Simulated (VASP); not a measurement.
## Si2Ni: single point with PBEsol

The system is Si2Ni.

```
CELL_PARAMETERS angstrom
2.69570 -2.69570 0.00000
2.69570 0.00000 -2.69570
6.54611 6.54611 6.54611
ATOMIC_POSITIONS crystal
Si 0.66667 0.66667 0.34318
Si 0.00000 0.00000 0.06865
Si 0.33333 0.33333 0.61772
Si 0.66667 0.66667 0.75499
Si 0.00000 0.00000 0.48045
Si 0.33333 0.33333 0.20591
Ni 0.33333 0.33333 0.41182
Ni 0.66667 0.66667 0.13728
Ni 0.00000 0.00000 0.68635
```

This cell differs from its parent crystal: the distance across one plane changed.

```
Program             : VASP 6.6.1
Task                : single point
Functional          : PBEsol
Potentials or basis : VASP PAW PBE potentials, release 64 (Si, Ni)
Cutoff              : 520 eV
k mesh              : 14 × 14 × 5
Occupations         : gaussian, width 0.15 eV
Spin                : no spin polarisation
```

```json
{
 "Pressure": "-4.3 GPa",
 "Largest force": "0.569 eV/Å",
 "Band gap on the k mesh": "zero (bands 27 and 28 overlap by 2.10 eV)"
}
```

Forces in eV/Å, atoms in the order of the input:
```
Si  -0.240 -0.240 -0.240
Si   0.173  0.173  0.173
Si   0.328  0.328  0.328
Si  -0.173 -0.173 -0.173
Si   0.240  0.240  0.240
Si  -0.328 -0.328 -0.328
Ni   0.000  0.000  0.000
Ni   0.118  0.118  0.118
Ni  -0.118 -0.118 -0.118
```

Stress tensor (GPa, compression positive):
```
-4.33  0.41  0.41
 0.41 -4.33  0.41
 0.41  0.41 -4.33
```

Levels at points of the mesh, in eV from the Fermi level:
```csv
k point,band 25,band 26,band 27,band 28,band 29,band 30
"(0.00, 0.00, 0.00)",0.65,0.81,1.04,1.89,2.01,2.01
"(0.50, 0.00, 0.00)",-1.69,-1.64,-1.53,-0.25,0.29,0.76
```

Run time: 13 min on 1 thread of Intel(R) Xeon(R) Platinum 8488C (Sapphire Rapids) (shared host), peak memory 0.54 GiB.

Caveat: the cell differs from its parent crystal (the distance across one plane changed); the cell stands under tension; the PAW data sets were made with another functional, which shifts forces and pressure a little. Spin polarisation is off, so any magnetic state and its effect on volume and gap are missing.
